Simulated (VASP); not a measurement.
Crystal: InGaP2.

```
Ga P In
1.0
     4.04409    0.00000    0.00000
     0.00000    4.04409    0.00000
     0.00000    0.00000    5.75964
Ga P In
1 2 1
Direct
  0.00000 0.00000 0.00000
  0.00000 0.50000 0.22919
  0.50000 0.00000 0.77081
  0.50000 0.50000 0.50000
```

```yaml
Program: VASP 6.6.1
Task: relaxation of cell and atoms
Functional: r2SCAN
Potentials_or_basis: VASP PAW PBE potentials, release 64 (Ga_d, P, In_d)
Cutoff: 600 eV
k_mesh: 6 × 6 × 4
Occupations: fermi-dirac, width 0.02 eV
Spin: no spin polarisation
```

At the start: pressure -2.1 GPa; volume 23.55 Å³/atom.

Question: Where does the relaxation end?

Answer: Over 8 steps the energy falls by 4.6 meV/atom and the volume is 22.88 Å³/atom (-2.8 %); space group P-4m2 (No. 115, to 0.05 Å).

Step by step:
```
step  energy change (eV)  largest force (eV/Å)  pressure (GPa)  volume (Å³)
   1              0.0000                0.0034           -2.09        94.20
   2             -0.0129                0.0494            1.27        90.07
   3             -0.0184                0.0329            0.01        91.48
   4             -0.0184                0.0323           -0.01        91.53
   5             -0.0184                0.0134           -0.01        91.53
   6             -0.0184                0.0019           -0.03        91.52
   7             -0.0184                0.0173           -0.01        91.52
   8             -0.0185                0.0029           -0.02        91.52
```

Final structure:
```
Ga P In
1.0
     4.00408    0.00000    0.00000
     0.00000    4.00408    0.00000
     0.00000    0.00000    5.70838
Ga P In
1 2 1
Cartesian
  0.0000 0.0000 0.0000
  0.0000 2.0020 1.3056
  2.0020 0.0000 4.4027
  2.0020 2.0020 2.8542
```

Caveat: the PAW data sets were made with another functional, which shifts forces and pressure a little; spin-orbit coupling is left out, which moves the levels of the heavy elements.

The r2SCAN cell relaxation behind this (4 atoms in its input) took 8.2 min of wall time on one MPI rank of Intel Xeon Platinum 8488C (Sapphire Rapids). Launch command: `mpirun -np 1 vasp_std > vasp.out`. The host was shared with other jobs.
